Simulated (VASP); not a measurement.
A run of VASP 6.6.1:

Contents of INCAR:

```
PREC = Accurate
ENCUT = 600
EDIFF = 1E-6
ISMEAR = -1
SIGMA = 0.1
LREAL = F
LASPH = T
NELM = 120
ALGO = Normal
ISIF = 2
LWAVE = F
LCHARG = T
GGA = PE
LELF = T
LVHAR = T
NBANDS = 24
GGA_COMPAT = F
```

KPOINTS

```
Automatic mesh
0
Gamma
  3 3 3
```

File POSCAR:

```
TaF3
1.0
    3.9012000000      0.0000000000      0.0000000000
    0.0000000000      3.9012000000      0.0000000000
    0.0000000000      0.0000000000      3.9012000000
Ta F
1 3
Direct
   -0.0030642298     -0.0003753160      0.0018171889
    0.5127102990      0.0028642898      0.0036223864
   -0.0156749086      0.4917400438     -0.0220551742
    0.0321474984      0.0089709638      0.5011253354
```

Potentials or basis: VASP PAW PBE potentials, release 64 (Ta_pv, F).

Run with:

```console
$ cat potpaw_PBE.64/Ta_pv/POTCAR potpaw_PBE.64/F/POTCAR > POTCAR
$ mpirun -np 1 vasp_std > vasp.out
```

Hardware: 1 thread of AMD EPYC 7R13 Processor (Zen 3), with other jobs on the host.

Problem. How long does it take, and how much memory?

Solution. Run time: 24 s on 1 thread of AMD EPYC 7R13 Processor (Zen 3), with other jobs on the host, peak memory 0.15 GiB. Counts: scf iterations 14, k points 14.
